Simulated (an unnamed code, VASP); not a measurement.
**Tc: VASP beside the unnamed code**

```
CELL_PARAMETERS angstrom
-1.54018 1.54018 1.54018
1.54018 -1.54018 1.54018
1.54018 1.54018 -1.54018
ATOMIC_POSITIONS crystal
Tc 0.00000 0.00000 0.00000
```

Alike in both runs: task single point; functional LDA; k mesh 20 × 20 × 20; occupations gaussian, width 0.05 eV; non-collinear spin, spin-orbit coupling.

|  | VASP | unnamed code |
| --- | --- | --- |
| version | VASP 6.6.1 | unnamed code |
| potentials or method | VASP PAW LDA potentials, release 64 (Tc_pv) | plane waves, PAW |
| plane-wave cutoff (eV) | 520 | 600 |
| valence electrons in the cell | 13 | 15 |

The unnamed code gave:

* pressure (GPa): -14.3

**Question.** What did VASP give for the same quantities?

**Answer.** Pressure (GPa): -14.2.

LDA's correlation is that of Perdew and Zunger in VASP and of Perdew and Wang (1992) in the unnamed code. VASP's potentials hold 13 valence electrons a cell and the unnamed code's 15, so a difference there can come from the potentials and not from the codes.

Cost of the runs:

|  | VASP | unnamed code |
| --- | --- | --- |
| wall time | not given | 14 s |
| run on | 1 core | 4 threads |
| processor | Intel Xeon Platinum 8488C (Sapphire Rapids) | not recorded |
| launch command | `mpirun -np 1 vasp_ncl > vasp.out` | `dft run input.yaml --threads 4 --pin off --max-ram 8192MiB --backend cpu --events-out ev --progress --plain --runs-dir out` |

Each run was timed once on a host shared with other jobs, which can slow it. A time includes anything else that the run computed. The unnamed code was a development build. These times show the scale of the cost.
